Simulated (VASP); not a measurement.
A run of VASP 6.6.1 is set up as follows.

The input INCAR:

```
PREC = Accurate ; ENCUT = 600
EDIFF = 1E-6 ; ISMEAR = 0
SIGMA = 0.01 ; LREAL = False
LASPH = True ; NELM = 120
ALGO = Normal ; ISIF = 2
LWAVE = False ; LCHARG = True
GGA = PE ; LELF = True
LVHAR = True ; NBANDS = 11
GGA_COMPAT = False
```

The input KPOINTS:

```
Automatic mesh
0
Gamma
  4 4 4
```

The input POSCAR:

```
MgSe
1.0
    0.0000000000      2.7362756103      2.8936114579
    2.7362756103      0.0000000000      2.8936114579
    2.7362756103      2.7362756103      0.0000000000
Mg Se
1 1
Direct
    0.0000000000      0.0000000000      0.0000000000
    0.5000000000      0.5000000000      0.5000000000
```

Potentials or basis: VASP PAW PBE potentials, release 64 (Mg, Se).

Launch:

```sh
$ cat potpaw_PBE.64/Mg/POTCAR potpaw_PBE.64/Se/POTCAR > POTCAR
$ mpirun -np 1 vasp_std > vasp.out
```

(1) Estimate the pressure.

(2) What does it give for the band gap on the k mesh?

Results:

(1) -1.5 GPa.

(2) 1.44 eV (least direct gap 2.00 eV).

Caveat: the k points lie up to 0.49 Å⁻¹ apart; the cell differs from its parent crystal (uniaxial z strain +5.8%).

The PBE single point behind this (2 atoms in its input) took 18 s (wall time) on one MPI rank of Intel Xeon 8259CL. The host was shared with other jobs, which can slow a run.
